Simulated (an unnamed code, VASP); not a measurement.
Two plane-wave programs on BaO

```
CELL_PARAMETERS angstrom
0.00000 2.78703 2.78703
2.78703 0.00000 2.78703
2.78703 2.78703 0.00000
ATOMIC_POSITIONS crystal
Ba 0.00000 0.00000 0.00000
O 0.50000 0.50000 0.50000
```

Alike in both runs: task single point; functional PBE; k mesh 8 × 8 × 8; no spin polarisation.

|  | VASP | unnamed code |
| --- | --- | --- |
| version | VASP 6.6.1 | unnamed code |
| potentials or method | VASP PAW PBE potentials, release 64 (Ba_sv, O) | scalar-relativistic, plane waves, PAW |
| plane-wave cutoff (eV) | 600 | 420 |
| occupations | gaussian, width 0.01 eV | fixed |
| valence electrons in the cell | 16 | 16 |

```tsv
	VASP	unnamed code	unnamed code less VASP
gap on the k mesh at the Fermi level (eV)	2.04	2.10	+0.065
least direct gap on the mesh (eV)	2.04	2.10	+0.065
```

Neither program's run includes spin-orbit coupling.

Cost of the runs:

|  | VASP | unnamed code |
| --- | --- | --- |
| wall time | not given | 0.78 s |
| run on | 1 core | 4 threads |
| processor | Intel Xeon 8259CL | Intel Xeon Platinum 8259CL (Skylake/Cascade Lake) |
| launch command | `mpirun -np 1 vasp_std > vasp.out` | `dft run input.yaml --threads 4 --pin off --max-ram 10240MiB --backend cpu --events-out ev --progress --plain --runs-dir out` |

Each time is that of a single run on a shared host, so it is rough. A time includes anything else that the run computed. The unnamed code was a development build. These times show the scale of the cost.
